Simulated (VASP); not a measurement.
A run of VASP 6.6.1:

The input POSCAR:

```
Ba8Hf8ZnO24
1.0
    8.3151870000      0.0000000000      0.0000000000
    0.0000000000      8.3151870000      0.0000000000
    0.0000000000      0.0000000000      8.3151870000
Ba Hf O Zn
8 8 24 1
Direct
    0.9978400000      0.9996420000      0.0008260000
    0.9971550000      0.9991630000      0.5005420000
    0.9971710000      0.4993600000      0.0003500000
    0.9445300000      0.4964810000      0.4976210000
    0.5026610000      0.9994050000      0.0005880000
    0.5033090000      0.9998820000      0.5008880000
    0.5033260000      0.4997660000      0.0010800000
    0.5560070000      0.5024250000      0.5037740000
    0.2497680000      0.2451610000      0.2463190000
    0.2502660000      0.2453670000      0.7549340000
    0.2502520000      0.7537880000      0.2465000000
    0.2507290000      0.7539920000      0.7551370000
    0.7491480000      0.2447310000      0.2459040000
    0.7502660000      0.2447100000      0.7555220000
    0.7502460000      0.7543220000      0.2459100000
    0.7513440000      0.7542930000      0.7554760000
    0.2460990000      0.2552550000      0.0006100000
    0.2540760000      0.2604590000      0.5004650000
    0.2543630000      0.7439770000      0.0008350000
    0.2465760000      0.7388590000      0.5009800000
    0.7540150000      0.2485720000      0.0007920000
    0.7463710000      0.2495840000      0.5008880000
    0.7465390000      0.7504370000      0.0006150000
    0.7541090000      0.7494460000      0.5005220000
    0.9995780000      0.2532440000      0.2542010000
    0.0002540000      0.2446730000      0.7475460000
    0.0002700000      0.7461770000      0.2461210000
    0.0007280000      0.7552240000      0.7560980000
    0.4997660000      0.2439170000      0.2452860000
    0.5002470000      0.2529330000      0.7553550000
    0.5002570000      0.7544070000      0.2537880000
    0.5009070000      0.7458520000      0.7473180000
    0.2458970000      0.9994630000      0.2564080000
    0.2546330000      0.9997040000      0.7450410000
    0.2542740000      0.4993250000      0.2614990000
    0.2462020000      0.4998510000      0.7399750000
    0.7542490000      0.9996090000      0.2497310000
    0.7462300000      0.9994330000      0.7516710000
    0.7462030000      0.4996790000      0.2507710000
    0.7543010000      0.4993560000      0.7506150000
    0.2502620000      0.4996800000      0.5007340000
```

The input INCAR.step1:

```
ALGO     = Normal         # electronic algorithm
EDIFF    = 1E-5           # SCF threshold, eV
ENCUT    = 520            # plane-wave cutoff, eV
GGA      = PE             # functional
GGA_COMPAT= False        
ISIF     = 2              # what is computed and relaxed
ISMEAR   = -1             # smearing method
LASPH    = True           # aspherical terms in the spheres
LCHARG   = False          # write CHGCAR
LREAL    = Auto         
LWAVE    = True           # write WAVECAR
NBANDS   = 184            # bands
NELECT   = 314.0        
NELM     = 120            # most SCF steps
PREC     = Accurate       # precision mode
SIGMA    = 0.05           # smearing width, eV
```

Contents of INCAR.step2:

```
ALGO     = Normal         # electronic algorithm
EDIFF    = 1E-6           # SCF threshold, eV
ENCUT    = 520            # plane-wave cutoff, eV
GGA      = PE             # functional
GGA_COMPAT= False        
HFSCREEN = 0.2079         # screening, 1/A
ISIF     = 2              # what is computed and relaxed
ISMEAR   = -1             # smearing method
ISTART   = 1            
LASPH    = True           # aspherical terms in the spheres
LCHARG   = False          # write CHGCAR
LHFCALC  = True           # exact exchange
LREAL    = Auto         
LWAVE    = False          # write WAVECAR
NBANDS   = 184            # bands
NELECT   = 314.0        
NELM     = 120            # most SCF steps
PREC     = Accurate       # precision mode
PRECFOCK = Fast         
SIGMA    = 0.05           # smearing width, eV
```

KPOINTS

```
k-points
0
Gamma
  1 1 1
```

Potentials or basis: VASP PAW PBE potentials, release 64 (Ba_sv, Hf_pv, O, Zn).

Command:

```console
$ cat potpaw_PBE.64/Ba_sv/POTCAR potpaw_PBE.64/Hf_pv/POTCAR potpaw_PBE.64/O/POTCAR potpaw_PBE.64/Zn/POTCAR > POTCAR
$ cp INCAR.step1 INCAR
$ mpirun -np 1 vasp_gam > vasp.out
$ cp INCAR.step2 INCAR
$ mpirun -np 1 vasp_gam > vasp.out
```

Hardware: 1 thread of Intel(R) Xeon(R) Platinum 8375C CPU @ 2.90GHz (Ice Lake), with other jobs on the host.

**Question.** Estimate the wall time of this run.

**Answer.** It took 14 min on 1 thread of Intel(R) Xeon(R) Platinum 8375C CPU @ 2.90GHz (Ice Lake), with other jobs on the host, peak memory 0.87 GiB. Counts: k points 1.
